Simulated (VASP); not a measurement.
# Al25N24 (a cell with a defect) in VASP: a series of runs

Al25N24 (a cell with a defect) is run at these levels: PBE; tasks: single point.

All numbers are computed with VASP 6.6.1; they aren't measurements. Logs are shortened: lines on timing, memory, paths and dates and some standing lists are left out, and cuts for length are marked.

**1. The cell of the first run**

The cell holds a defect, 49 atoms: a = 8.023 Å, b = 8.023 Å, c = 8.023 Å, α = 85.02°, β = 85.02°, γ = 85.02°.

**2. Single point, PBE, collinear spin (with an interstitial atom, then relaxed in part)**

Input file INCAR:

```
SYSTEM = Al25N24
PREC = Accurate
ENCUT = 520
EDIFF = 1E-7
ISMEAR = 0
SIGMA = 0.01
LREAL = Auto
LASPH = .TRUE.
NELM = 150
ALGO = Normal
ISIF = 2
LWAVE = .FALSE.
LCHARG = .TRUE.
ISPIN = 2
MAGMOM = 0 0 0 0 0.1 0 0 0 0 0 0.1 0.1 0 0.1 0 0 0 0 0.1 0.1 0 0 0 0 0.1 0 0 0 0 0 0 0 0 0 0 0 0 0 0 0 0 0.1 0 0 0 0.1 0 0 0.1
LORBIT = 11
GGA = PE
LELF = .TRUE.
LVHAR = .TRUE.
NBANDS = 132
LUSENCCL = .FALSE.
```

Input file KPOINTS:

```
Automatic mesh
0
Gamma
  2 2 2
  0.5 0.5 0.5
```

Input file POSCAR:

```
Al25N24
1.0
    3.1302084199     -5.4216800216      5.0180433219
    3.1302084199      5.4216800216      5.0180433219
   -6.2604168399      0.0000000000      5.0180433219
Al N
25 24
Direct
    0.6656509754      0.3331132851      0.4996499683
    0.9944854297      0.6589638652      0.8260735518
    0.3331132851      0.4996499683      0.6656509754
    0.8304935023      0.5014181960      0.1644336762
    0.1808877638      0.3605594198      1.0017639087
    0.4996499683      0.6656509754      0.3331132851
    0.8260735518      0.9944854297      0.6589638652
    0.1644336762      0.8304935023      0.5014181960
    0.5014181960      0.1644336762      0.8304935023
    0.6589638652      0.8260735518      0.9944854297
    1.0017639087      0.1808877638      0.3605594198
    0.3605594198      1.0017639087      0.1808877638
    0.6649346457      0.4946354418      0.8313708675
    0.9892984867      0.8298946504      0.1471462782
    0.3346651003      0.6705843703      0.9972583691
    0.8313708675      0.6649346457      0.4946354418
    0.1680337686      0.5058445788      0.3333507084
    0.4946354418      0.8313708675      0.6649346457
    0.8298946504      0.1471462782      0.9892984867
    0.1471462782      0.9892984867      0.8298946504
    0.5058445788      0.3333507084      0.1680337686
    0.6705843703      0.9972583691      0.3346651003
    0.9972583691      0.3346651003      0.6705843703
    0.3333507084      0.1680337686      0.5058445788
    0.0980324984      0.0980324984      0.0980324984
    0.7932716243      0.4611092604      0.6251462835
    0.1269505451      0.7718819471      0.9490034485
    0.4611092604      0.6251462835      0.7932716243
    0.9599219913      0.6269875341      0.2890231161
    0.3053532518      0.4704790359      0.1323898529
    0.6251462835      0.7932716243      0.4611092604
    0.9490034485      0.1269505451      0.7718819471
    0.2890231161      0.9599219913      0.6269875341
    0.6269875341      0.2890231161      0.9599219913
    0.7718819471      0.9490034485      0.1269505451
    0.1323898529      0.3053532518      0.4704790359
    0.4704790359      0.1323898529      0.3053532518
    0.4619163304      0.2949782116      0.6287141926
    0.7902718147      0.6230577113      0.9569604407
    0.1277919143      0.4573145447      0.7926829965
    0.6287141926      0.4619163304      0.2949782116
    0.9571056293      0.2978773197      0.1267121409
    0.2949782116      0.6287141926      0.4619163304
    0.6230577113      0.9569604407      0.7902718147
    0.9569604407      0.7902718147      0.6230577113
    0.2978773197      0.1267121409      0.9571056293
    0.4573145447      0.7926829965      0.1277919143
    0.7926829965      0.1277919143      0.4573145447
    0.1267121409      0.9571056293      0.2978773197
```

Potentials or basis: VASP PAW PBE potentials, release 64 (Al, N).

Run with:

```sh
$ cat potpaw_PBE.64/Al/POTCAR potpaw_PBE.64/N/POTCAR > POTCAR
$ mpirun -np 1 vasp_std > vasp.out
```

OUTCAR:

```text
SYSTEM = Al25N24
   PREC = Accurate
   ENCUT = 520
   EDIFF = 1E-7
   ISMEAR = 0
   LREAL = Auto
   LASPH = .TRUE.
   NELM = 150
   ISIF = 2
   ISPIN = 2
   LORBIT = 11
   GGA = PE

 ion  position               nearest neighbor table
   1  0.666  0.333  0.500-  38 1.89  41 1.89  48 1.90  26 1.91  11 3.03  21 3.05  13 3.06  24 3.07
                            16 3.07  23 3.10  22 3.10   9 3.11   7 3.12   3 3.12   6 3.12   4 3.14
   2  0.994  0.659  0.826-  27 1.85  40 1.89  45 1.89  39 1.90  23 2.98  14 3.02  20 3.02   5 3.02
                            13 3.05  16 3.06   8 3.10   3 3.12   4 3.13   7 3.15  10 3.15  15 3.17
   3  0.333  0.500  0.666-  43 1.89  38 1.89  40 1.90  28 1.91   5 3.03  24 3.05  18 3.06  17 3.07
                            13 3.07  15 3.10  23 3.10   8 3.11   2 3.12   1 3.12   6 3.12   9 3.14
   4  0.830  0.501  0.164-  42 1.88  41 1.89  39 1.89  29 1.90  14 3.01  21 3.03  16 3.06  13 3.09
                            10 3.10   6 3.11   2 3.13  17 3.14   1 3.14   5 3.15  11 3.17  19 3.28
   5  0.181  0.361  0.002-  30 1.84  40 1.85  42 2.06  46 2.07  25 2.31  15 2.87  17 2.99  21 3.01
                             2 3.02   3 3.03   4 3.15   9 3.17  23 3.18
   6  0.500  0.666  0.333-  41 1.89  43 1.89  47 1.90  31 1.91  12 3.03  17 3.05  16 3.06  21 3.07
                            18 3.07  22 3.10  15 3.10   4 3.11  10 3.12   1 3.12   3 3.12   8 3.14
   7  0.826  0.994  0.659-  32 1.85  48 1.89  44 1.89  45 1.90  22 2.98  20 3.02  19 3.02  11 3.02
                            16 3.05  18 3.06   9 3.10   1 3.12   8 3.13   2 3.15  10 3.15  23 3.17
   8  0.164  0.830  0.501-  49 1.88  43 1.89  45 1.89  33 1.90  20 3.01  17 3.03  18 3.06  16 3.09
                             2 3.10   3 3.11   7 3.13  24 3.14   6 3.14  11 3.15  12 3.17  14 3.28
   9  0.501  0.164  0.830-  46 1.88  38 1.89  44 1.89  34 1.90  19 3.01  24 3.03  13 3.06  18 3.09
[... 47 lines left out ...]
  40  0.128  0.457  0.793-   5 1.85  23 1.88   2 1.89   3 1.90
  41  0.629  0.462  0.295-   4 1.89   6 1.89   1 1.89  21 1.90
  42  0.957  0.298  0.127-   4 1.88  25 1.90   5 2.06  11 2.07  19 2.09
  43  0.295  0.629  0.462-   8 1.89   3 1.89   6 1.89  17 1.90
  44  0.623  0.957  0.790-   9 1.89   7 1.89  10 1.90  18 1.90
  45  0.957  0.790  0.623-   8 1.89   2 1.89   7 1.90  16 1.90
  46  0.298  0.127  0.957-   9 1.88  25 1.90  12 2.06   5 2.07  20 2.09
  47  0.457  0.793  0.128-  12 1.85  15 1.88  10 1.89   6 1.90
  48  0.793  0.128  0.457-  11 1.85  22 1.88   7 1.89   1 1.90
  49  0.127  0.957  0.298-   8 1.88  25 1.90  11 2.06  12 2.07  14 2.09

  LATTYP: Found a trigonal (rhomboedric) cell.
 ALAT       =     8.0233146385
 COS(alpha) =     0.0867490897

  Lattice vectors:

 A1 = (   3.1302084199,  -5.4216800216,   5.0180433219)
 A2 = (   3.1302084199,   5.4216800216,   5.0180433219)
 A3 = (  -6.2604168399,   0.0000000000,   5.0180433219)

Analysis of symmetry for initial positions (statically):
=====================================================================
 Subroutine PRICEL returns:
 Original cell was already a primitive cell.

 Routine SETGRP: Setting up the symmetry group for a
 trigonal (rhombohedral) supercell.

 Subroutine GETGRP returns: Found  3 space group operations
 (whereof  3 operations were pure point group operations)
 out of a pool of 12 trial point group operations.

The static configuration has the point symmetry C_3 .

Analysis of symmetry for dynamics (positions and initial velocities):
=====================================================================
 Subroutine PRICEL returns:
 Original cell was already a primitive cell.

 Routine SETGRP: Setting up the symmetry group for a
 trigonal (rhombohedral) supercell.

 Subroutine GETGRP returns: Found  3 space group operations
 (whereof  3 operations were pure point group operations)
 out of a pool of 12 trial point group operations.

The dynamic configuration has the point symmetry C_3 .

Analysis of structural, dynamic, and magnetic symmetry:
=====================================================================
[... 48 lines left out ...]
  ---------------------------------------------------
  free energy    TOTEN  =      -351.01789595 eV

  energy without entropy =     -351.01789595  energy(sigma->0) =     -351.01789595

 E-fermi :  10.4767     XC(G=0): -10.9492

 val. band max:       10.4004616887   @ k =  -0.2500   0.2500   0.2500
 cond. band min:      10.9471901394   @ k =   0.2500   0.2500   0.2500
 fundamental gap:      0.5467284507
 Fermi energy:        10.4767367287

 spin component 1

 k-point     1 :       0.2500    0.2500    0.2500
  band No.  band energies     occupation
      1      -8.7704      1.00000
      2      -8.0586      1.00000
      3      -8.0456      1.00000
      4      -7.9461      1.00000
      5      -7.5985      1.00000
      6      -7.5536      1.00000
[... 213 lines left out ...]
    108      12.2753      0.00000
    109      12.3681      0.00000
 Fermi energy:        10.4767367287

 spin component 2

 k-point     1 :       0.2500    0.2500    0.2500
  band No.  band energies     occupation
      1      -8.7325      1.00000
      2      -8.0319      1.00000
      3      -8.0032      1.00000
      4      -7.9133      1.00000
      5      -7.5560      1.00000
      6      -7.5419      1.00000
[... 213 lines left out ...]
    108      12.3117      0.00000
    109      12.4100      0.00000
 [bands above 109 left out]

------------------------ aborting loop because EDIFF is reached ----------------------------------------

  FORCE on cell =-STRESS in cart. coord.  units (eV):
  Direction    XX          YY          ZZ          XY          YZ          ZX
  --------------------------------------------------------------------------------------
  -------------------------------------------------------------------------------------
  Total       16.2950335     16.2950335     35.2999329     -0.0000000     -0.0000000     -0.0000000
  in kB       51.0943695     51.0943695    110.6857385     -0.0000000     -0.0000000     -0.0000000
  external PRESSURE =      70.9581592 kB  Pullay stress =       0.0000000 kB

 VOLUME and BASIS-vectors are now :
 -----------------------------------------------------------------------------
  energy-cutoff  :      520.00
  volume of cell :      510.97
      direct lattice vectors                 reciprocal lattice vectors
     3.130208420 -5.421680022  5.018043322     0.053244591 -0.092222337  0.066426954
     3.130208420  5.421680022  5.018043322     0.053244591  0.092222337  0.066426954
    -6.260416840  0.000000000  5.018043322    -0.106489182  0.000000000  0.066426954

 POSITION                                       TOTAL-FORCE (eV/Angst)
 -----------------------------------------------------------------------------------
     -0.00168     -1.80291      7.51911         0.001688     -0.002758      0.006162
      0.00408     -1.81909     12.44235         0.003748     -0.002091     -0.009056
     -1.56053      0.90291      7.51911        -0.003232     -0.000082      0.006162
      3.13974     -1.78414      7.50873        -0.005141     -0.010000     -0.001470
      1.68380      0.97412      2.72586        -0.008761     -0.006723      0.000723
      1.56221      0.90000      7.51911         0.001545      0.002840      0.006162
[... 41 lines left out ...]
      0.01830     -3.60483      6.91381        -0.012490     -0.006865     -0.003404
      1.52774      4.50213      6.93341        -0.007811     -0.003404     -0.007008
 -----------------------------------------------------------------------------------
    total drift:                               -0.000000     -0.000000      0.037268

  FREE ENERGIE OF THE ION-ELECTRON SYSTEM (eV)
  ---------------------------------------------------
  free  energy   TOTEN  =      -351.0178959456 eV

  energy  without entropy=     -351.0178959456  energy(sigma->0) =     -351.01789595

 total charge

# of ion       s       p       d       tot
------------------------------------------
    1        0.366   0.434   0.000   0.800
    2        0.370   0.448   0.000   0.819
    3        0.366   0.434   0.000   0.800
    4        0.369   0.440   0.000   0.808
    5        0.376   0.437   0.000   0.813
    6        0.366   0.434   0.000   0.800
[... 41 lines left out ...]
   48        1.226   2.651   0.000   3.878
   49        1.245   2.558   0.000   3.803
--------------------------------------------------
tot         38.788  74.138   0.000 112.925

 magnetization (x)

# of ion       s       p       d       tot
------------------------------------------
    1        0.000   0.000   0.000   0.001
    2        0.000   0.000   0.000   0.001
    3        0.000   0.000   0.000   0.001
    4        0.003   0.004   0.000   0.007
    5        0.002   0.009   0.000   0.011
    6        0.000   0.000   0.000   0.001
[... 41 lines left out ...]
   48        0.001   0.001   0.000   0.002
   49        0.018   0.040   0.000   0.057
--------------------------------------------------
tot          0.126   0.250   0.000   0.375
```

Run time: 2.4 min. Hardware: 1 × NVIDIA H100 80GB with 1 thread of AMD EPYC 7R13 (Zen 3), shared host; peak memory 1.5 GiB.

Results:

| Quantity | Value |
| --- | --- |
| Free energy | -351.0179 eV |
| Pressure | 7.1 GPa |
| Largest force | 0.024 eV/Å |
| Band gap on the k mesh | 0.55 eV |
| Net moment | 1.00 μB per cell |
| Site moments | Al +0.00, +0.01, -0.00, +0.05 (each value once); N +0.00, +0.01, +0.06 (each value once) μB |
| Valence electrons inside the program's atomic spheres | Al 0.80, 0.82, 0.81, 0.77, 0.83, 1.05 (each value once); N 3.85, 3.87, 3.88, 3.86, 3.80 (each value once) |

Forces on the atoms (eV/Å):
```
Al   0.002 -0.003  0.006
Al   0.004 -0.002 -0.009
Al  -0.003  0.000  0.006
Al  -0.005 -0.010 -0.001
Al  -0.009 -0.007  0.001
Al   0.002  0.003  0.006
Al   0.000  0.004 -0.009
Al   0.011  0.001 -0.001
Al  -0.006  0.009 -0.001
Al  -0.004 -0.002 -0.009
Al   0.010 -0.004  0.001
Al  -0.001  0.011  0.001
Al   0.007  0.007 -0.004
Al  -0.007 -0.001  0.003
Al  -0.007 -0.010  0.000
Al  -0.010  0.003 -0.004
Al  -0.004 -0.004  0.002
Al   0.003 -0.010 -0.004
Al   0.003  0.006  0.003
Al   0.004 -0.006  0.003
Al  -0.001  0.005  0.002
Al  -0.005  0.011  0.000
Al   0.012 -0.001  0.000
Al   0.005 -0.001  0.002
Al   0.000  0.000  0.024
N    0.003 -0.011  0.005
N   -0.003 -0.002  0.009
N   -0.011  0.003  0.005
N    0.002  0.002 -0.019
N    0.005  0.008 -0.014
N    0.008  0.008  0.005
N    0.003 -0.001  0.009
N   -0.003  0.001 -0.019
N    0.001 -0.003 -0.019
N    0.000  0.003  0.009
N   -0.009  0.000 -0.014
N    0.005 -0.008 -0.014
N    0.003  0.002  0.011
N    0.003  0.002  0.013
N    0.000  0.014 -0.003
N   -0.003  0.001  0.011
N    0.001  0.008 -0.007
N    0.000 -0.003  0.011
N    0.000 -0.003  0.013
N   -0.003  0.001  0.013
N    0.007 -0.005 -0.007
N    0.012 -0.007 -0.003
N   -0.012 -0.007 -0.003
N   -0.008 -0.003 -0.007
```

Stress tensor (GPa, compression positive):
```
 5.11  0.00  0.00
 0.00  5.11  0.00
 0.00  0.00 11.07
```

Caveat: the cell differs from its parent crystal (with an interstitial atom, then relaxed in part).

**3. Single point, PBE, collinear spin (with an interstitial atom, then relaxed in part)**

Input file INCAR:

```
PREC = Accurate
ENCUT = 520
EDIFF = 1E-7
ISMEAR = 0
SIGMA = 0.01
LREAL = Auto
LASPH = T
NELM = 150
ALGO = Normal
ISIF = 2
LWAVE = F
LCHARG = F
ISPIN = 2
MAGMOM = 0 0 0 0 0.1 0 0 0 0 0 0.1 0.1 0 0.1 0 0 0 0 0.1 0.1 0 0 0 0 0.1 0 0 0 0 0 0 0 0 0 0 0 0 0 0 0 0 0.1 0 0 0 0.1 0 0 0.1
LORBIT = 11
GGA = PE
NBANDS = 132
NELECT = 193.0
LUSENCCL = F
```

KPOINTS is that of step 2.

Input file POSCAR:

```
Al25N24
1.0
    3.1302084199     -5.4216800216      5.0180433219
    3.1302084199      5.4216800216      5.0180433219
   -6.2604168399      0.0000000000      5.0180433219
Al N
25 24
Direct
    0.6644341819      0.3346723157      0.5039767960
    0.9968604842      0.6632147675      0.8258607156
    0.3346723157      0.5039767960      0.6644341819
    0.8324411456      0.4942465039      0.1670589609
    0.1771305608      0.3609734003      0.9945368272
    0.5039767960      0.6644341819      0.3346723157
    0.8258607156      0.9968604842      0.6632147675
    0.1670589609      0.8324411456      0.4942465039
    0.4942465039      0.1670589609      0.8324411456
    0.6632147675      0.8258607156      0.9968604842
    0.9945368272      0.1771305608      0.3609734003
    0.3609734003      0.9945368272      0.1771305608
    0.6649478247      0.4994817858      0.8323340020
    0.9844148339      0.8117163738      0.1543685728
    0.3359515982      0.6690586036      0.9989473743
    0.8323340020      0.6649478247      0.4994817858
    0.1698682103      0.5022307177      0.3356226559
    0.4994817858      0.8323340020      0.6649478247
    0.8117163738      0.1543685728      0.9844148339
    0.1543685728      0.9844148339      0.8117163738
    0.5022307177      0.3356226559      0.1698682103
    0.6690586036      0.9989473743      0.3359515982
    0.9989473743      0.3359515982      0.6690586036
    0.3356226559      0.1698682103      0.5022307177
    0.0847729549      0.0847729549      0.0847729549
    0.7939807104      0.4612631207      0.6286884945
    0.1272792758      0.7833986331      0.9541268224
    0.4612631207      0.6286884945      0.7939807104
    0.9603418085      0.6195341228      0.2949193910
    0.2990710341      0.4662956775      0.1310739729
    0.6286884945      0.7939807104      0.4612631207
    0.9541268224      0.1272792758      0.7833986331
    0.2949193910      0.9603418085      0.6195341228
    0.6195341228      0.2949193910      0.9603418085
    0.7833986331      0.9541268224      0.1272792758
    0.1310739729      0.2990710341      0.4662956775
    0.4662956775      0.1310739729      0.2990710341
    0.4586312900      0.2958892621      0.6301786280
    0.7961183801      0.6226908661      0.9613229442
    0.1283259004      0.4624633823      0.7892954844
    0.6301786280      0.4586312900      0.2958892621
    0.9690631915      0.2876504787      0.1287194049
    0.2958892621      0.6301786280      0.4586312900
    0.6226908661      0.9613229442      0.7961183801
    0.9613229442      0.7961183801      0.6226908661
    0.2876504787      0.1287194049      0.9690631915
    0.4624633823      0.7892954844      0.1283259004
    0.7892954844      0.1283259004      0.4624633823
    0.1287194049      0.9690631915      0.2876504787
```

Potentials or basis: VASP PAW PBE potentials, release 64 (Al, N).

Run with:

```sh
$ cat potpaw_PBE.64/Al/POTCAR potpaw_PBE.64/N/POTCAR > POTCAR
$ mpirun -np 1 vasp_std > vasp.out
```

Wall time 2.3 min (1 × NVIDIA H100 80GB with 1 thread of AMD EPYC 7R13 (Zen 3), shared host); peak memory 1.5 GiB.

It converged, with:

* Free energy: -371.8028 eV
* Largest force: 0.014 eV/Å
* Net moment: 1.00 μB per cell
* Site moments: Al -0.00, +0.00, +0.01, +0.18 (each value once); N +0.00, +0.05, -0.00, +0.01, +0.02 (each value once) μB
* Valence electrons inside the program's atomic spheres: Al 0.79, 0.80, 0.78, 0.81, 0.97 (each value once); N 3.85, 3.83, 3.87, 3.84, 3.80 (each value once)

Forces on the atoms (eV/Å):
```
Al   0.006 -0.001 -0.005
Al   0.000 -0.001  0.002
Al  -0.004 -0.005 -0.005
Al   0.002 -0.004  0.002
Al  -0.002 -0.003  0.001
Al  -0.002  0.006 -0.005
Al   0.001  0.000  0.002
Al   0.002  0.004  0.002
Al  -0.005  0.000  0.002
Al  -0.001  0.001  0.002
Al   0.004 -0.001  0.001
Al  -0.001  0.004  0.001
Al  -0.004  0.000  0.004
Al   0.006  0.000  0.000
Al  -0.004 -0.002  0.000
Al   0.002 -0.003  0.004
Al   0.001 -0.004 -0.004
Al   0.002  0.004  0.004
Al  -0.003 -0.005  0.000
Al  -0.003  0.005  0.000
Al  -0.004  0.001 -0.004
Al   0.001  0.005  0.000
Al   0.004 -0.003  0.000
Al   0.002  0.003 -0.004
Al   0.000  0.000 -0.004
N    0.001  0.001  0.001
N   -0.001 -0.001  0.001
N    0.000 -0.002  0.001
N   -0.003 -0.001  0.001
N   -0.001 -0.002  0.001
N   -0.002  0.001  0.001
N    0.002  0.000  0.001
N    0.003 -0.002  0.001
N    0.000  0.003  0.001
N   -0.001  0.002  0.001
N    0.002  0.000  0.001
N   -0.001  0.002  0.001
N    0.003  0.001  0.000
N    0.006  0.002 -0.002
N    0.001  0.003 -0.004
N   -0.003  0.002  0.000
N   -0.003  0.014  0.003
N    0.000 -0.003  0.000
N   -0.001 -0.006 -0.002
N   -0.005  0.004 -0.002
N    0.014 -0.004  0.003
N    0.002 -0.002 -0.004
N   -0.003 -0.001 -0.004
N   -0.010 -0.010  0.003
```

Levels at points of the mesh, in eV from the Fermi level:
Spin up:
```
           k point  band 94  band 95  band 96  band 97  band 98  band 99  band 100  band 101
(0.25, 0.25, 0.25)    -3.84    -3.68    -3.67    -0.15     1.46     1.47      1.50      1.77
```
Spin down:
| k point | band 92 | band 93 | band 94 | band 95 | band 96 | band 97 | band 98 | band 99 | band 100 | band 101 |
| --- | --- | --- | --- | --- | --- | --- | --- | --- | --- | --- |
| (0.25, 0.25, 0.25) | -3.88 | -3.86 | -3.82 | -3.66 | -3.65 | 0.73 | 1.52 | 1.53 | 1.53 | 1.80 |

Caveat: the cell carries a net charge on a neutralising background, which shifts energy and pressure; the cell differs from its parent crystal (with an interstitial atom, then relaxed in part); the cell is charged against a uniform background, so pressure and absolute levels hang on convention.
